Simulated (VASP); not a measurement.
# Cu in VASP: single point with PBEsol+D3(BJ)

Aim: the single point of Cu with PBEsol+D3(BJ).

All numbers are computed with VASP 6.6.1; they aren't measurements. Logs are shortened: lines on timing, memory, paths and dates and some standing lists are left out, and cuts for length are marked.

### Step 1. The cell of the first run

The cell holds a slab with vacuum, 3 atoms: a = 2.482 Å, b = 2.482 Å, c = 20.953 Å, α = 90.00°, β = 90.00°, γ = 120.00°.

### Step 2. Single point, PBEsol+D3(BJ)

INCAR reads:

```
ALGO = Normal ; DIPOL = 0.5 0.5 0.431
EDIFF = 1E-6 ; ENCUT = 520
GGA = PS ; GGA_COMPAT = False
IDIPOL = 3 ; ISIF = 2
ISMEAR = 1 ; IVDW = 12
LASPH = True ; LCHARG = False
LDIPOL = True ; LREAL = False
LWAVE = False ; NBANDS = 24
NELM = 120 ; NELMDL = -8
PREC = Accurate ; SIGMA = 0.1
```

KPOINTS reads:

```
k-points
0
Gamma
  15 15 1
```

POSCAR reads:

```
Cu
1.0
    2.4816964229      0.0000000000      0.0000000000
   -1.2408482115      2.1492121467      0.0000000000
    0.0000000000      0.0000000000     20.9526120466
Cu
3
Direct
    0.0000000000      0.0000000000      0.3340872243
    0.6666666667      0.3333333333      0.4312075529
    0.3333333333      0.6666666667      0.5277756291
```

Potentials or basis: VASP PAW PBE potentials, release 64 (Cu).

Started as:

```console
$ cat potpaw_PBE.64/Cu/POTCAR > POTCAR
$ mpirun -np 1 vasp_std > vasp.out
```

OUTCAR:

```text
EDIFF = 1E-6
   ENCUT = 520
   GGA = PS
   ISIF = 2
   ISMEAR = 1
   IVDW = 12
   LASPH = True
   LREAL = False
   NELM = 120
   NELMDL = -8
   PREC = Accurate
 IVDW          = 12

 ion  position               nearest neighbor table
   1  0.000  0.000  0.334-   2 2.49   2 2.49   2 2.49
   2  0.667  0.333  0.431-   3 2.48   3 2.48   3 2.48   1 2.49   1 2.49   1 2.49
   3  0.333  0.667  0.528-   2 2.48   2 2.48   2 2.48

  LATTYP: Found a hexagonal cell.
 ALAT       =     2.4816964229
 C/A-ratio  =     8.4428586241

  Lattice vectors:

 A1 = (   2.4816964229,   0.0000000000,   0.0000000000)
 A2 = (  -1.2408482115,   2.1492121467,   0.0000000000)
 A3 = (   0.0000000000,   0.0000000000,  20.9526120466)

Analysis of symmetry for initial positions (statically):
=====================================================================
 Subroutine PRICEL returns:
 Original cell was already a primitive cell.

 Routine SETGRP: Setting up the symmetry group for a
 hexagonal supercell.

 Subroutine GETGRP returns: Found  6 space group operations
 (whereof  6 operations were pure point group operations)
 out of a pool of 24 trial point group operations.

The static configuration has the point symmetry C_3v.

Analysis of symmetry for dynamics (positions and initial velocities):
=====================================================================
 Subroutine PRICEL returns:
 Original cell was already a primitive cell.

 Routine SETGRP: Setting up the symmetry group for a
 hexagonal supercell.

 Subroutine GETGRP returns: Found  6 space group operations
 (whereof  6 operations were pure point group operations)
 out of a pool of 24 trial point group operations.

The dynamic configuration has the point symmetry C_3v.

 Subroutine INISYM returns: Found  6 space group operations
 (whereof  6 operations are pure point group operations),
 and found     1 'primitive' translations

----------------------------------------------------------------------------------------

                                     Primitive cell

  volume of cell :     111.7548

  direct lattice vectors                    reciprocal lattice vectors
     2.481696423  0.000000000  0.000000000     0.402950172  0.232643390  0.000000000
    -1.240848211  2.149212147  0.000000000     0.000000000  0.465286780  0.000000000
     0.000000000  0.000000000 20.952612047     0.000000000  0.000000000  0.047726746

  length of vectors
     2.481696423  2.481696423 20.952612047     0.465286780  0.465286780  0.047726746

  position of ions in fractional coordinates (direct lattice)
     0.000000000  0.000000000  0.334087224
     0.666666667  0.333333333  0.431207553
     0.333333333  0.666666667  0.527775629

  ion indices of the primitive-cell ions
   primitive index   ion index
                 1           1
                 2           2
                 3           3

----------------------------------------------------------------------------------------

 KPOINTS: k-points

Automatic generation of k-mesh.
 Grid dimensions read from file:
 generate k-points for:   15   15    1

 Generating k-lattice:

  Cartesian coordinates                     Fractional coordinates (reciprocal lattice)
     0.026863345  0.015509559  0.000000000     0.066666667  0.000000000  0.000000000
     0.000000000  0.031019119  0.000000000     0.000000000  0.066666667  0.000000000
     0.000000000  0.000000000  0.047726746     0.000000000  0.000000000  1.000000000

  Length of vectors
     0.031019119  0.031019119  0.047726746

  Shift w.r.t. Gamma in fractional coordinates (k-lattice)
     0.000000000  0.000000000  0.000000000

 Subroutine IBZKPT returns following result:
 ===========================================

 Found     27 irreducible k-points:

 Following reciprocal coordinates:
            Coordinates               Weight
  0.000000  0.000000  0.000000      1.000000
  0.066667  0.000000  0.000000      6.000000
  0.133333  0.000000  0.000000      6.000000
  0.200000  0.000000  0.000000      6.000000
  0.266667  0.000000  0.000000      6.000000
  0.333333  0.000000  0.000000      6.000000
[... 16 lines left out ...]
  0.333333  0.200000  0.000000     12.000000
  0.400000  0.200000  0.000000      6.000000
 [... further k-points ...]
   k-points           NKPTS =     27   k-points in BZ     NKDIM =     27   number of bands    NBANDS=     24
   number of dos      NEDOS =    301   number of ions     NIONS =      3
   total plane-waves  NPLWV =  51840
   dimension x,y,z NGX =    18 NGY =   18 NGZ =  160
   dimension x,y,z NGXF=    36 NGYF=   36 NGZF=  320
   ions per type =               3
   NGX,Y,Z   is equivalent  to a cutoff of  12.06, 12.06, 12.70 a.u.
   NGXF,Y,Z  is equivalent  to a cutoff of  24.12, 24.12, 25.39 a.u.
 SYSTEM =  unknown system
   PREC   = accura    normal or accurate (medium, high low for compatibility)
   ISTART =      0    job   : 0-new  1-cont  2-samecut
   ICHARG =      2    charge: 1-file 2-atom 10-const
   ISPIN  =      1    spin polarized calculation?
   LNONCOLLINEAR =      F non collinear calculations
   LSORBIT =      F    spin-orbit coupling
   LASPH  =      T    aspherical Exc in radial PAW
   ENCUT  =  520.0 eV  38.22 Ry    6.18 a.u.   4.61  4.61 38.96*2*pi/ulx,y,z
   NELM   =    120;   NELMIN=  2; NELMDL= -8     # of ELM steps
   EDIFF  = 0.1E-05   stopping-criterion for ELM
   LREAL  =      F    real-space projection
   EDIFFG = 0.1E-04   stopping-criterion for IOM
   NSW    =      0    number of steps for IOM
   IBRION =     -1    ionic relax: 0-MD 1-quasi-New 2-CG
   NFREE  =      0    steps in history (QN), initial steepest desc. (CG)
   ISIF   =      2    stress and relaxation
   ISYM   =      2    0-nonsym 1-usesym 2-fastsym
   POTIM  = 0.5000    time-step for ionic-motion
   TEBEG  =    0.0;   TEEND  =   0.0 temperature during run
   PSTRESS=    0.0 pullay stress
   NELECT =      33.0000    total number of electrons
   NUPDOWN=      -1.0000    fix difference up-down
   EMIN   =  10.00;   EMAX   =-10.00  energy-range for DOS
   EFERMI =   0.00;   METHOD = LEGACY
   ISMEAR =     1;   SIGMA  =   0.10  broadening in eV -4-tet -1-fermi 0-gaus
   EFERMI_NEDOS =   21; number of points for ismear=-14 and -15
   IALGO  =     38    algorithm
   IMIX   =      4    mixing-type and parameters
     AMIX     =   0.40;   BMIX     =  1.00
     AMIX_MAG =   1.60;   BMIX_MAG =  1.00
  volume/ion in A,a.u.               =      37.25       251.39
  Fermi-wavevector in a.u.,A,eV,Ry     =   1.090161  2.060106 16.169867  1.188452
  Thomas-Fermi vector in A             =   2.226380
   LORBIT       =      0    0 simple, 1 ext, 2 COOP (PROOUT), +10 PAW based schemes
   GGA     = PS    functional components
   LHFCALC =     F    Hartree Fock is set to
   AEXX    =    0.0000 exact exchange contribution
   IVDW    =    12    specifies the selected vdW correction
   LEPSILON=     F    determine dielectric tensor
   LRPA    =     F    only Hartree local field effects (RPA)
 non-spin polarized calculation
 Methfessel and Paxton  Order N= 1 SIGMA  =   0.10
  energy-cutoff  :      520.00
  volume of cell :      111.75
 maximum number of plane-waves:      3048
   NGX =  9   NGY =  9   NGZ = 77

 dipolmoment           0.000000      0.000000      0.000416 electrons x Angstroem

 number of electron      32.9999976 magnetization

 dipolmoment           0.000000      0.000000     -0.000136 electrons x Angstroem

 Free energy of the ion-electron system (eV)
  ---------------------------------------------------
  ext. energy  EPLUGINS =         0.00000000
  ---------------------------------------------------
  free energy    TOTEN  =       -11.86531572 eV

  energy without entropy =      -11.86492534  energy(sigma->0) =      -11.86518559

 E-fermi :  -0.8754     XC(G=0):  -4.7979

 val. band max:       -1.1879591225   @ k =   0.2000   0.0000   0.0000
 cond. band min:      -0.8705861466   @ k =   0.0667   0.0000   0.0000
 fundamental gap:      0.3173729759
 Fermi energy:        -0.8754290769

 k-point     1 :       0.0000    0.0000    0.0000
  band No.  band energies     occupation
      1     -10.2319      2.00000
      2      -8.1351      2.00000
      3      -6.6204      2.00000
      4      -4.2501      2.00000
      5      -4.1815      2.00000
      6      -4.1815      2.00000
[... 16 lines left out ...]
     23       5.8863      0.00000
     24       6.1677      0.00000

 k-point     2 :       0.0667    0.0000    0.0000
  band No.  band energies     occupation
      1     -10.0814      2.00000
      2      -7.9940      2.00000
      3      -6.5051      2.00000
      4      -4.2995      2.00000
      5      -4.2487      2.00000
      6      -4.1740      2.00000
[... 16 lines left out ...]
     23       6.0312      0.00000
     24       6.2918      0.00000

 k-point     3 :       0.1333    0.0000    0.0000
  band No.  band energies     occupation
      1      -9.6388      2.00000
      2      -7.5883      2.00000
      3      -6.1848      2.00000
      4      -4.4927      2.00000
      5      -4.3346      2.00000
      6      -4.2431      2.00000
[... 16 lines left out ...]
     23       6.4655      0.00000
     24       6.6684      0.00000
[... 514 lines left out ...]
 k-point    23 :       0.3333    0.2000    0.0000
  band No.  band energies     occupation
      1      -5.7319      2.00000
      2      -5.5732      2.00000
      3      -5.2576      2.00000
      4      -4.9991      2.00000
      5      -4.6749      2.00000
      6      -4.5059      2.00000
[... 16 lines left out ...]
     23       8.9977      0.00000
     24       9.8428      0.00000

 k-point    24 :       0.4000    0.2000    0.0000
  band No.  band energies     occupation
      1      -5.6567      2.00000
      2      -5.5396      2.00000
      3      -5.2625      2.00000
      4      -5.0363      2.00000
      5      -4.6927      2.00000
      6      -4.4683      2.00000
[... 16 lines left out ...]
     23       9.2613      0.00000
     24       9.6365      0.00000

 [... further k-points ...]

------------------------ aborting loop because EDIFF is reached ----------------------------------------

 vacuum level on the upper side and lower side of the slab       (xc-potential included)        -0.171        -0.171

 Edisp (eV)   -1.00970

 E8    (eV) :    -0.6813

  FORCE on cell =-STRESS in cart. coord.  units (eV):
  Direction    XX          YY          ZZ          XY          YZ          ZX
  --------------------------------------------------------------------------------------
  -------------------------------------------------------------------------------------
  Total      -0.92673    -0.92673     0.23549     0.00000    -0.00000    -0.00000
  in kB     -13.28607   -13.28607     3.37611     0.00000    -0.00000    -0.00000
  external pressure =       -7.73 kB  Pullay stress =        0.00 kB

 VOLUME and BASIS-vectors are now :
 -----------------------------------------------------------------------------
  energy-cutoff  :      520.00
  volume of cell :      111.75
      direct lattice vectors                 reciprocal lattice vectors
     2.481696423  0.000000000  0.000000000     0.402950172  0.232643390  0.000000000
    -1.240848211  2.149212147  0.000000000     0.000000000  0.465286780  0.000000000
     0.000000000  0.000000000 20.952612047     0.000000000  0.000000000  0.047726746

 POSITION                                       TOTAL-FORCE (eV/Angst)
 -----------------------------------------------------------------------------------
      0.00000      0.00000      7.00000        -0.000000      0.000000     -0.036971
      1.24085      0.71640      9.03492         0.000000      0.000000     -0.055830
     -0.00000      1.43281     11.05828        -0.000000     -0.000000      0.092801
 -----------------------------------------------------------------------------------
    total drift:                               -0.000000     -0.000001      0.001311

  FREE ENERGIE OF THE ION-ELECTRON SYSTEM (eV)
  ---------------------------------------------------
  free  energy   TOTEN  =       -12.8750177289 eV

  energy  without entropy=      -12.8746273526  energy(sigma->0) =      -12.87488760

 vacuum level on the upper side and lower side of the slab         3.874         3.872
```

Wall time 2.5 min (1 thread of Intel Xeon 8481C, shared host); peak memory 0.25 GiB.

What came out:

- Free energy: -12.8750 eV
- Largest force: 0.093 eV/Å
- Band gap on the k mesh: zero (an odd number of electrons rules out a gap without spin polarisation)
- Dispersion energy per atom: -0.337 eV

Forces on the atoms (eV/Å):
```
Cu   0.000  0.000 -0.037
Cu   0.000  0.000 -0.056
Cu   0.000  0.000  0.093
```

Levels at points of the mesh, in eV from the Fermi level:
```csv
k point,band 13,band 14,band 15,band 16,band 17,band 18,band 19,band 20,band 21,band 22
"(0.00, 0.00, 0.00)",-2.34,-2.01,-2.01,-1.78,-1.76,-1.76,-0.39,4.32,4.78,5.27
```

Caveat: the PAW data sets were made with another functional, which shifts forces and pressure a little.

The gap in the log of VASP goes by the Fermi energy; the results here count the filled bands.